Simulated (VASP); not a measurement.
## P: relaxation of cell and atoms with PBEsol+D4

The system is P.

```
P
1.0
    -1.37259    1.37259    1.37259
     1.37259   -1.37259    1.37259
     1.37259    1.37259   -1.37259
P
1
Direct
  0.00000 0.00000 0.00000
```

This isn't the form of P at room conditions, which is orthorhombic.

| Quantity | Value |
| --- | --- |
| Program | VASP 6.6.1 |
| Task | relaxation of cell and atoms |
| Functional | PBEsol |
| Dispersion | D4 |
| Potentials or basis | VASP PAW PBE potentials, release 64 (P) |
| Cutoff | 500 eV |
| k mesh | 24 × 24 × 24 |
| Occupations | gaussian, width 0.1 eV |
| Spin | no spin polarisation |
| Target pressure | 48 GPa |
| Dipole correction | no |
| Further INCAR settings | ALGO = Normal; EDIFF = 1e-07; IBRION = 2; EDIFFG = -0.004; NSW = 70; ISIF = 3 |

| Property | Result |
| --- | --- |
| Relaxed volume | 10.35 Å³/atom |
| Relaxed cell | a = 2.378 Å, b = 2.378 Å, c = 2.378 Å, α = 109.47°, β = 109.47°, γ = 109.47° |
| Space group after relaxing (to 0.1 Å) | Im-3m (No. 229) |
| Energy change on relaxing (the run minimises the enthalpy) | -1.0 meV/atom |
| Ionic steps | 3 |
| Pressure after relaxing | 48.0 GPa |
| Band gap on the k mesh | zero (an odd number of electrons rules out a gap without spin polarisation) |
| Dispersion energy per atom | -0.388 eV |

The path:
| step | energy change (eV) | largest force (eV/Å) | pressure (GPa) | volume (Å³) |
| --- | --- | --- | --- | --- |
| 1 | 0.0000 | 0.0000 | 48.10 | 10.34 |
| 2 | -0.0029 | 0.0000 | 47.82 | 10.35 |
| 3 | -0.0010 | 0.0000 | 48.00 | 10.35 |

Final structure:
```cif
data_structure
_symmetry_space_group_name_H-M 'P 1'
_symmetry_Int_Tables_number 1
_cell_length_a 2.3777
_cell_length_b 2.3777
_cell_length_c 2.3777
_cell_angle_alpha 109.471
_cell_angle_beta 109.471
_cell_angle_gamma 109.471
_cell_volume 10.35
loop_
_atom_site_label
_atom_site_type_symbol
_atom_site_fract_x
_atom_site_fract_y
_atom_site_fract_z
_atom_site_occupancy
P1 P 0.00000 0.00000 0.00000 1
```

Levels at points of the mesh, in eV from the Fermi level:
| k point | band 1 | band 2 | band 3 | band 4 | band 5 | band 6 |
| --- | --- | --- | --- | --- | --- | --- |
| (0.00, 0.00, 0.00) | -20.41 | 10.78 | 10.78 | 10.78 | 12.83 | 12.83 |
| (0.50, 0.00, 0.00) | -11.31 | -10.88 | 3.68 | 6.80 | 7.09 | 9.67 |
| (0.50, 0.50, 0.50) | -3.56 | -3.56 | -3.56 | -1.35 | 0.39 | 0.39 |

Wall time 29 s on 1 thread of Intel Xeon 8481C (shared host), peak memory 0.13 GiB.

Caveat: the cell is relaxed towards a set pressure, so the run minimises the enthalpy, not the energy; the PAW data sets were made with another functional, which shifts forces and pressure a little; an odd number of electrons without spin polarisation forces a metal; a magnetic or distorted state may lie lower.
